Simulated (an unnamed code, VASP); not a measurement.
**Cd2TeO3 in VASP and in the unnamed code**

```
CELL_PARAMETERS angstrom
3.85240 0.00000 0.00000
-1.92620 3.33628 0.00000
0.00000 0.00000 7.66268
ATOMIC_POSITIONS crystal
Cd 0.00000 0.00000 0.32037
Cd 0.00000 0.00000 0.67963
Te 0.33333 0.66667 0.00000
O 0.33333 0.66667 0.50000
O 0.66667 0.33333 0.00000
O 0.66667 0.33333 0.50000
```

Change from the starting cell: species swapped into the Eu2Ge3Au type (P-6m2, No. 187).

Alike in both runs: functional PBE; k mesh 12 × 12 × 6; occupations gaussian, width 0.1 eV; no spin polarisation.

The unnamed code relaxed the structure, and its values are those at the end. VASP's run is a single point on that final structure, the one shown.

```csv
,VASP,unnamed code
version,VASP 6.6.1,unnamed code
potentials or method,"VASP PAW PBE potentials, release 64 (Cd, Te, O)","scalar-relativistic, plane waves, PAW"
plane-wave cutoff (eV),520,420
valence electrons in the cell,48,74
```

The unnamed code gave:

```
gap on the k mesh at the Fermi level (eV) : none
pressure (GPa)                            : 0.0
rms of the force components (eV/Å)        : 0.000
```

Question: What did VASP give for the same quantities?

Answer: gap on the k mesh at the Fermi level (eV): none; pressure (GPa): 0.1; rms of the force components (eV/Å): 0.023.

A gap of «none» marks a metal or a gap that the smearing closes. VASP's potentials hold 48 valence electrons a cell and the unnamed code's 74, so a difference there can come from the potentials and not from the codes.

Spin-orbit coupling is off throughout.

Cost of the runs:

- unnamed code: 195 s of wall time on 1 thread of an Intel Xeon at 2.7 GHz, started by `dft run input.yaml --threads 1 --pin off --max-ram 2560MiB --backend cpu --events-out ev --progress --plain --runs-dir out`.

Each run was timed once on a shared host, so it is rough. The unnamed code's time covers its whole relaxation, of 5 steps. The unnamed code was a development build. These times show the scale of the cost.
